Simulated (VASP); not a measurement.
A run of VASP 6.6.1 is set up as follows.

Contents of INCAR:

```
PREC = Accurate
ENCUT = 520
EDIFF = 1E-7
ISMEAR = 0
SIGMA = 0.15
LREAL = False
LASPH = True
NELM = 100
ALGO = Normal
ISIF = 2
LWAVE = False
LCHARG = False
GGA = PE
NBANDS = 16
```

File KPOINTS:

```
Automatic mesh
0
Gamma
  18 18 18
```

The input POSCAR:

```
CoSi2
1.0
    0.0000000000      2.4555218376      3.1921783889
    2.4555218376      0.0000000000      3.1921783889
    2.4555218376      2.4555218376      0.0000000000
Co Si
1 2
Direct
    0.0000000000      0.0000000000      0.0000000000
    0.2500000000      0.2500000000      0.2500000000
    0.7500000000      0.7500000000      0.7500000000
```

Potentials or basis: VASP PAW PBE potentials, release 64 (Co, Si).

The run is started by

```sh
$ cat potpaw_PBE.64/Co/POTCAR potpaw_PBE.64/Si/POTCAR > POTCAR
$ mpirun -np 1 vasp_std > vasp.out
```

Question: Estimate the band gap on the k mesh.

Answer: Zero (an odd number of electrons rules out a gap without spin polarisation).

Question: Predict the pressure.

Answer: 3.2 GPa.

Stress tensor (GPa, compression positive):
```
 10.80   0.00   0.00
  0.00  10.80   0.00
  0.00   0.00 -11.99
```

Caveat: the cell stands under pressure; the run has no spin polarisation. Spin polarisation is off, so any magnetic state and its effect on volume and gap are missing.

Time and hardware: the PBE single point behind this (3 atoms in its input) took 7.9 min on one MPI rank of Intel Xeon Platinum 8375C (Ice Lake). The host was shared with other jobs.
